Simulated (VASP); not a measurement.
# SnO (Pm) in VASP: a series of runs

The runs below take SnO through single point, with PBEsol+D3(BJ).

All numbers are computed with VASP 6.6.1; they aren't measurements. Logs are shortened: lines on timing, memory, paths and dates and some standing lists are left out, and cuts for length are marked.

## 1. The cell of the first run

The structure is monoclinic, space group Pm (No. 6). Conventional cell: a = 3.802 Å, b = 3.802 Å, c = 4.836 Å, α = 90.00°, β = 90.00°, γ = 90.00°. Within 2.5 Å of Sn (site symmetry m) lie 3 O at 1.85 to 2.27 Å. Sn (site symmetry m) has 4 O at 2.22 Å within 2.9 Å. Within 2.5 Å of O (site symmetry m) lie 3 Sn at 1.85 to 2.22 Å. O (site symmetry m) has 4 Sn at 2.22 to 2.27 Å and 4 O at 2.69 Å within 2.9 Å.

## 2. Single point, PBEsol+D3(BJ) (atom 1 (Sn) moved by (-0.450, +0.000) A along y and z)

Contents of INCAR:

```
PREC = Accurate
ENCUT = 520
EDIFF = 1E-7
ISMEAR = 0
SIGMA = 0.15
LREAL = False
LASPH = True
NELM = 100
ALGO = Normal
ISIF = 2
LWAVE = False
LCHARG = False
GGA = PS
IVDW = 12
NBANDS = 28
```

Contents of KPOINTS:

```
regular mesh
0
Gamma
  12 12 10
```

Contents of POSCAR:

```
SnO
1.0
    3.8020000000      0.0000000000      0.0000000000
    0.0000000000      3.8020000000      0.0000000000
    0.0000000000      0.0000000000      4.8360000000
Sn O
2 2
Direct
    0.0000000000      0.3816412415      0.2385000000
    0.5000000000      0.0000000000      0.7615000000
    0.0000000000      0.0000000000      0.0000000000
    0.5000000000      0.5000000000      0.0000000000
```

Potentials or basis: VASP PAW PBE potentials, release 64 (Sn_d, O).

Run with:

```
cat potpaw_PBE.64/Sn_d/POTCAR potpaw_PBE.64/O/POTCAR > POTCAR
mpirun -np 1 vasp_std > vasp.out
```

OUTCAR:

```text
PREC = Accurate
   ENCUT = 520
   EDIFF = 1E-7
   ISMEAR = 0
   LREAL = False
   LASPH = True
   NELM = 100
   ISIF = 2
   GGA = PS
   IVDW = 12
 IVDW          = 12

 ion  position               nearest neighbor table
   1  0.000  0.382  0.239-   3 1.85   4 2.27   4 2.27   3 2.62   2 3.32   2 3.32   2 3.48   2 3.48

   2  0.500  0.000  0.761-   3 2.22   4 2.22   4 2.22   3 2.22   1 3.32   1 3.32   1 3.48   1 3.48

   3  0.000  0.000  0.000-   1 1.85   2 2.22   2 2.22   1 2.62
   4  0.500  0.500  0.000-   2 2.22   2 2.22   1 2.27   1 2.27

  LATTYP: Found a simple tetragonal cell.
 ALAT       =     3.8020000000
 C/A-ratio  =     1.2719621252

  Lattice vectors:

 A1 = (   3.8020000000,   0.0000000000,   0.0000000000)
 A2 = (   0.0000000000,   3.8020000000,   0.0000000000)
 A3 = (   0.0000000000,   0.0000000000,   4.8360000000)

Analysis of symmetry for initial positions (statically):
=====================================================================
 Subroutine PRICEL returns:
 Original cell was already a primitive cell.

 Routine SETGRP: Setting up the symmetry group for a
 simple tetragonal supercell.

 Subroutine GETGRP returns: Found  2 space group operations
 (whereof  2 operations were pure point group operations)
 out of a pool of 16 trial point group operations.

The static configuration has the point symmetry C_1h.

Analysis of symmetry for dynamics (positions and initial velocities):
=====================================================================
 Subroutine PRICEL returns:
 Original cell was already a primitive cell.

 Routine SETGRP: Setting up the symmetry group for a
 simple tetragonal supercell.

 Subroutine GETGRP returns: Found  2 space group operations
 (whereof  2 operations were pure point group operations)
 out of a pool of 16 trial point group operations.

The dynamic configuration has the point symmetry C_1h.

 Subroutine INISYM returns: Found  2 space group operations
 (whereof  2 operations are pure point group operations),
 and found     1 'primitive' translations

----------------------------------------------------------------------------------------

                                     Primitive cell

  volume of cell :      69.9054

  direct lattice vectors                    reciprocal lattice vectors
     3.802000000  0.000000000  0.000000000     0.263019463  0.000000000  0.000000000
     0.000000000  3.802000000  0.000000000     0.000000000  0.263019463  0.000000000
     0.000000000  0.000000000  4.836000000     0.000000000  0.000000000  0.206782465

  length of vectors
     3.802000000  3.802000000  4.836000000     0.263019463  0.263019463  0.206782465

  position of ions in fractional coordinates (direct lattice)
     0.000000000  0.381641241  0.238500000
     0.500000000  0.000000000  0.761500000
     0.000000000  0.000000000  0.000000000
     0.500000000  0.500000000  0.000000000

  ion indices of the primitive-cell ions
   primitive index   ion index
                 1           1
                 2           2
                 3           3
                 4           4

----------------------------------------------------------------------------------------

 KPOINTS: regular mesh

Automatic generation of k-mesh.
 Grid dimensions read from file:
 generate k-points for:   12   12   10

 Generating k-lattice:

  Cartesian coordinates                     Fractional coordinates (reciprocal lattice)
     0.021918289  0.000000000  0.000000000     0.083333333  0.000000000  0.000000000
     0.000000000  0.021918289  0.000000000     0.000000000  0.083333333  0.000000000
     0.000000000  0.000000000  0.020678246     0.000000000  0.000000000  0.100000000

  Length of vectors
     0.021918289  0.021918289  0.020678246

  Shift w.r.t. Gamma in fractional coordinates (k-lattice)
     0.000000000  0.000000000  0.000000000

 Subroutine IBZKPT returns following result:
 ===========================================

 Found    434 irreducible k-points:

 Following reciprocal coordinates:
            Coordinates               Weight
  0.000000  0.000000  0.000000      1.000000
  0.083333  0.000000  0.000000      2.000000
  0.000000  0.083333  0.000000      2.000000
  0.166667  0.000000  0.000000      2.000000
  0.000000  0.166667  0.000000      2.000000
  0.250000  0.000000  0.000000      2.000000
[... 16 lines left out ...]
  0.500000  0.083333  0.000000      2.000000
 -0.083333  0.500000  0.000000      2.000000
 [... further k-points ...]
   k-points           NKPTS =    434   k-points in BZ     NKDIM =    434   number of bands    NBANDS=     28
   number of dos      NEDOS =    301   number of ions     NIONS =      4
   total plane-waves  NPLWV =  28224
   dimension x,y,z NGX =    28 NGY =   28 NGZ =   36
   dimension x,y,z NGXF=    56 NGYF=   56 NGZF=   72
   ions per type =               2   2
   NGX,Y,Z   is equivalent  to a cutoff of  12.24, 12.24, 12.38 a.u.
   NGXF,Y,Z  is equivalent  to a cutoff of  24.49, 24.49, 24.75 a.u.
 SYSTEM =  unknown system
   PREC   = accura    normal or accurate (medium, high low for compatibility)
   ISTART =      0    job   : 0-new  1-cont  2-samecut
   ICHARG =      2    charge: 1-file 2-atom 10-const
   ISPIN  =      1    spin polarized calculation?
   LNONCOLLINEAR =      F non collinear calculations
   LSORBIT =      F    spin-orbit coupling
   LASPH  =      T    aspherical Exc in radial PAW
   ENCUT  =  520.0 eV  38.22 Ry    6.18 a.u.   7.07  7.07  8.99*2*pi/ulx,y,z
   NELM   =    100;   NELMIN=  2; NELMDL= -5     # of ELM steps
   EDIFF  = 0.1E-06   stopping-criterion for ELM
   LREAL  =      F    real-space projection
   EDIFFG = 0.1E-05   stopping-criterion for IOM
   NSW    =      0    number of steps for IOM
   IBRION =     -1    ionic relax: 0-MD 1-quasi-New 2-CG
   NFREE  =      0    steps in history (QN), initial steepest desc. (CG)
   ISIF   =      2    stress and relaxation
   ISYM   =      2    0-nonsym 1-usesym 2-fastsym
   POTIM  = 0.5000    time-step for ionic-motion
   TEBEG  =    0.0;   TEEND  =   0.0 temperature during run
   PSTRESS=    0.0 pullay stress
   NELECT =      40.0000    total number of electrons
   NUPDOWN=      -1.0000    fix difference up-down
   EMIN   =  10.00;   EMAX   =-10.00  energy-range for DOS
   EFERMI =   0.00;   METHOD = LEGACY
   ISMEAR =     0;   SIGMA  =   0.15  broadening in eV -4-tet -1-fermi 0-gaus
   EFERMI_NEDOS =   21; number of points for ismear=-14 and -15
   IALGO  =     38    algorithm
   IMIX   =      4    mixing-type and parameters
     AMIX     =   0.40;   BMIX     =  1.00
     AMIX_MAG =   1.60;   BMIX_MAG =  1.00
  volume/ion in A,a.u.               =      17.48       117.94
  Fermi-wavevector in a.u.,A,eV,Ry     =   1.359121  2.568365 25.132801  1.847209
  Thomas-Fermi vector in A             =   2.485896
   LORBIT       =      0    0 simple, 1 ext, 2 COOP (PROOUT), +10 PAW based schemes
   GGA     = PS    functional components
   LHFCALC =     F    Hartree Fock is set to
   AEXX    =    0.0000 exact exchange contribution
   IVDW    =    12    specifies the selected vdW correction
   LEPSILON=     F    determine dielectric tensor
   LRPA    =     F    only Hartree local field effects (RPA)
 non-spin polarized calculation
 Gauss-broadening in eV      SIGMA  =   0.15
  energy-cutoff  :      520.00
  volume of cell :       69.91
 maximum number of plane-waves:      1904
   NGX = 15   NGY = 15   NGZ = 17

 number of electron      39.9999993 magnetization

 Free energy of the ion-electron system (eV)
  ---------------------------------------------------
  ext. energy  EPLUGINS =         0.00000000
  ---------------------------------------------------
  free energy    TOTEN  =       -23.49463371 eV

  energy without entropy =      -23.49363835  energy(sigma->0) =      -23.49413603

 E-fermi :   7.1370     XC(G=0): -10.4693

 val. band max:        7.0919497660   @ k =   0.5000   0.5000   0.0000
 cond. band min:       7.1696124987   @ k =  -0.4167   0.5000   0.0000
 fundamental gap:      0.0776627327
 Fermi energy:         7.1370257966

 k-point     1 :       0.0000    0.0000    0.0000
  band No.  band energies     occupation
      1     -15.3599      2.00000
      2     -14.6217      2.00000
      3     -14.5157      2.00000
      4     -14.4768      2.00000
      5     -14.4487      2.00000
      6     -14.4424      2.00000
[... 20 lines left out ...]
     27      13.8208      0.00000
     28      14.5485      0.00000

 k-point     2 :       0.0833    0.0000    0.0000
  band No.  band energies     occupation
      1     -15.3615      2.00000
      2     -14.6303      2.00000
      3     -14.5128      2.00000
      4     -14.4749      2.00000
      5     -14.4502      2.00000
      6     -14.4411      2.00000
[... 20 lines left out ...]
     27      14.2161      0.00000
     28      14.8155      0.00000

 k-point     3 :       0.0000    0.0833    0.0000
  band No.  band energies     occupation
      1     -15.3608      2.00000
      2     -14.6243      2.00000
      3     -14.5147      2.00000
      4     -14.4836      2.00000
      5     -14.4444      2.00000
      6     -14.4433      2.00000
[... 20 lines left out ...]
     27      13.8454      0.00000
     28      15.1008      0.00000

 k-point     4 :       0.1667    0.0000    0.0000
  band No.  band energies     occupation
      1     -15.3664      2.00000
      2     -14.6537      2.00000
      3     -14.5056      2.00000
      4     -14.4702      2.00000
      5     -14.4513      2.00000
      6     -14.4397      2.00000
[... 20 lines left out ...]
     27      14.4869      0.00000
     28      15.9328      0.00000

 k-point     5 :       0.0000    0.1667    0.0000
  band No.  band energies     occupation
      1     -15.3637      2.00000
      2     -14.6355      2.00000
      3     -14.5119      2.00000
      4     -14.4977      2.00000
      5     -14.4456      2.00000
      6     -14.4348      2.00000
[... 20 lines left out ...]
     27      13.9572      0.00000
     28      16.3487      0.00000

 k-point     6 :       0.2500    0.0000    0.0000
  band No.  band energies     occupation
      1     -15.3736      2.00000
      2     -14.6857      2.00000
      3     -14.4961      2.00000
      4     -14.4655      2.00000
      5     -14.4507      2.00000
      6     -14.4370      2.00000
[... 463 lines left out ...]
      5     -14.4469      2.00000
      6     -14.4250      2.00000
[... 20 lines left out ...]
     27      15.5322      0.00000
     28      15.9758      0.00000

 k-point    22 :      -0.0833    0.4167    0.0000
  band No.  band energies     occupation
      1     -15.3799      2.00000
      2     -14.7185      2.00000
      3     -14.5085      2.00000
      4     -14.4922      2.00000
      5     -14.4554      2.00000
      6     -14.4119      2.00000
[... 20 lines left out ...]
     27      15.1723      0.00000
     28      15.8001      0.00000

 k-point    23 :       0.5000    0.0833    0.0000
  band No.  band energies     occupation
      1     -15.3921      2.00000
      2     -14.7507      2.00000
      3     -14.4779      2.00000
      4     -14.4686      2.00000
      5     -14.4459      2.00000
      6     -14.4224      2.00000
[... 20 lines left out ...]
     27      15.5481      0.00000
     28      15.9208      0.00000

 k-point    24 :      -0.0833    0.5000    0.0000
  band No.  band energies     occupation
      1     -15.3816      2.00000
      2     -14.7265      2.00000
      3     -14.5073      2.00000
      4     -14.4913      2.00000
      5     -14.4562      2.00000
      6     -14.4104      2.00000
[... 20 lines left out ...]
     27      15.3245      0.00000
     28      15.5550      0.00000

 [... further k-points ...]

------------------------ aborting loop because EDIFF is reached ----------------------------------------

 Edisp (eV)   -0.86465

 E8    (eV) :    -0.5721

  FORCE on cell =-STRESS in cart. coord.  units (eV):
  Direction    XX          YY          ZZ          XY          YZ          ZX
  --------------------------------------------------------------------------------------
  -------------------------------------------------------------------------------------
  Total      -0.40031     4.08300     2.39570     0.00000     4.81759     0.00000
  in kB      -9.17471    93.57925    54.90754     0.00000   110.41541     0.00000
  external pressure =       46.44 kB  Pullay stress =        0.00 kB

 VOLUME and BASIS-vectors are now :
 -----------------------------------------------------------------------------
  energy-cutoff  :      520.00
  volume of cell :       69.91
      direct lattice vectors                 reciprocal lattice vectors
     3.802000000  0.000000000  0.000000000     0.263019463  0.000000000  0.000000000
     0.000000000  3.802000000  0.000000000     0.000000000  0.263019463  0.000000000
     0.000000000  0.000000000  4.836000000     0.000000000  0.000000000  0.206782465

 POSITION                                       TOTAL-FORCE (eV/Angst)
 -----------------------------------------------------------------------------------
      0.00000      1.45100      1.15339         0.000000      4.170271      2.799337
      1.90100      0.00000      3.68261         0.000000     -0.471259     -0.293136
      0.00000      0.00000      0.00000         0.000000     -3.217996     -2.639320
      1.90100      1.90100      0.00000         0.000000     -0.481016      0.133119
 -----------------------------------------------------------------------------------
    total drift:                                0.000000      0.000254     -0.000327

  FREE ENERGIE OF THE ION-ELECTRON SYSTEM (eV)
  ---------------------------------------------------
  free  energy   TOTEN  =       -24.3592820248 eV

  energy  without entropy=      -24.3582866586  energy(sigma->0) =      -24.35878434
```

Wall time 14 min (1 thread of Oxide Virtual Turin-like, shared host); peak memory 0.68 GiB.

Results:

| Quantity | Value |
| --- | --- |
| Free energy | -24.3593 eV |
| Pressure | 4.6 GPa |
| Largest force | 5.023 eV/Å |
| Dispersion energy per atom | -0.216 eV |

Forces on the atoms (eV/Å):
```
Sn   0.000  4.170  2.799
Sn   0.000 -0.471 -0.293
O    0.000 -3.218 -2.639
O    0.000 -0.481  0.133
```

Caveat: the cell differs from its parent crystal (atom 1 (Sn) moved by (-0.450, +0.000) A along y and z); the PAW data sets were made with another functional, which shifts forces and pressure a little; spin-orbit coupling is left out, which moves the levels of the heavy elements; pairwise dispersion overbinds metals, which lowers pressure and volume.

## 3. Single point, PBEsol+D3(BJ) (atom 1 (Sn) moved by (-0.450, +0.450) A along y and z)

Contents of INCAR:

```
ALGO = Normal
EDIFF = 1E-7
ENCUT = 520
GGA = PS
ISIF = 2
ISMEAR = 0
IVDW = 12
LASPH = T
LCHARG = F
LREAL = F
LWAVE = F
NBANDS = 28
NELM = 60
PREC = Accurate
SIGMA = 0.15
```

Contents of KPOINTS:

```
k-points
0
Gamma
  12 12 10
```

Edit POSCAR of step 2 so:

```diff
@@ -8,3 +8,3 @@
 Direct
-    0.0000000000      0.3816412415      0.2385000000
+    0.0000000000      0.3816412415      0.3315521092
     0.5000000000      0.0000000000      0.7615000000
```

Potentials or basis: VASP PAW PBE potentials, release 64 (Sn_d, O).

Run with:

```
cat potpaw_PBE.64/Sn_d/POTCAR potpaw_PBE.64/O/POTCAR > POTCAR
mpirun -np 1 vasp_std > vasp.out
```

It took 14 min on 1 thread of Oxide Virtual Turin-like, shared host; peak memory 0.68 GiB.

Results (log left out):

```
Free energy                : -24.0280 eV
Pressure                   : -9.8 GPa
Largest force              : 3.264 eV/Å
Band gap on the k mesh     : zero (band 20 reaches 6.95 eV, above the bottom of band 21 at 5.77 eV)
Dispersion energy per atom : -0.217 eV
```

Forces on the atoms (eV/Å):
```
Sn   0.000  0.661 -3.197
Sn   0.000 -0.324  2.499
O    0.000  0.086  0.244
O    0.000 -0.422  0.454
```

Stress tensor (GPa, compression positive):
```
 -6.05   0.00   0.00
  0.00  -5.96   0.58
  0.00   0.58 -17.41
```

Levels at points of the mesh, in eV from the Fermi level:
```csv
k point,band 17,band 18,band 19,band 20,band 21,band 22,band 23,band 24
"(0.00, 0.00, 0.00)",-2.59,-1.47,-1.43,0.50,2.74,3.45,3.96,5.31
"(0.50, 0.00, 0.00)",-3.43,-2.78,-2.69,-2.35,3.02,3.17,5.43,6.04
"(0.00, 0.50, 0.00)",-3.86,-2.98,-2.58,-2.12,3.22,3.56,4.48,6.20
"(0.50, 0.50, 0.00)",-2.75,-1.94,-1.30,-0.79,-0.63,-0.48,3.60,4.35
"(0.00, 0.00, 0.50)",-2.64,-2.08,-1.45,-1.44,2.06,2.41,3.34,3.85
"(0.50, 0.00, 0.50)",-3.52,-2.83,-1.87,-1.14,2.48,2.83,4.58,5.46
"(0.00, 0.50, 0.50)",-3.77,-2.52,-1.87,-1.13,2.47,2.99,3.71,6.04
"(0.50, 0.50, 0.50)",-3.25,-2.75,-1.30,-0.66,1.31,1.79,4.34,4.63
```

Caveat: the cell differs from its parent crystal (atom 1 (Sn) moved by (-0.450, +0.450) A along y and z); the PAW data sets were made with another functional, which shifts forces and pressure a little; spin-orbit coupling is left out, which moves the levels of the heavy elements; pairwise dispersion overbinds metals, which lowers pressure and volume.
